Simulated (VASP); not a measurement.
N:

```
N
1.0
     3.57926    0.00000    0.00000
    -1.78963    3.09973    0.00000
     0.00000    0.00000    7.64099
N
4
Direct
  0.33333 0.66667 0.32158
  0.33333 0.66667 0.17842
  0.66667 0.33333 0.82158
  0.66667 0.33333 0.67842
```

Base run:

* Program: VASP 6.6.1
* Functional: r2SCAN
* Potentials or basis: VASP PAW PBE potentials, release 64 (N)
* Cutoff: 520 eV
* k mesh: 12 × 12 × 4
* Occupations: gaussian, width 0.01 eV
* Spin: no spin polarisation

Its results: band gap on the k mesh 7.70 eV (least direct gap 7.75 eV); pressure 3.1 GPa; largest force 2.244 eV/Å.

Question: The run is repeated on the same cell with these changes: functional from r2SCAN to PBE; k mesh from 12 × 12 × 4 to 6 × 6 × 2. What comes out?

Answer: Band gap on the k mesh 7.03 eV (least direct gap 7.08 eV); pressure 4.9 GPa; largest force 3.130 eV/Å.

Several settings changed at once.

Caveats: the standard files for N, O and F lose accuracy on very short bonds; the stress differs along the axes, from 0 to 9 GPa (at least some runs); the PAW data sets were made with another functional, which shifts forces and pressure a little (at least some runs); the stress differs along the axes, from 1 to 13 GPa (at least some runs); this functional lacks dispersion, which holds the molecules together, so the pressure and a relaxed volume are unreliable (at least some runs); forces of over 1 eV/Å act on the atoms, so gaps and moduli don't describe the material at rest (at least some runs).

A k mesh can miss the band edges.

Wall-clock times with 4 atoms in the input: PBE single point, 10 s; r2SCAN single point, 2.2 min. They ran on one MPI rank of Intel Xeon 6975P-C (Granite Rapids). Launch command: `mpirun -np 1 vasp_std > vasp.out`. This isn't a like-for-like benchmark. The hosts were shared with other jobs.
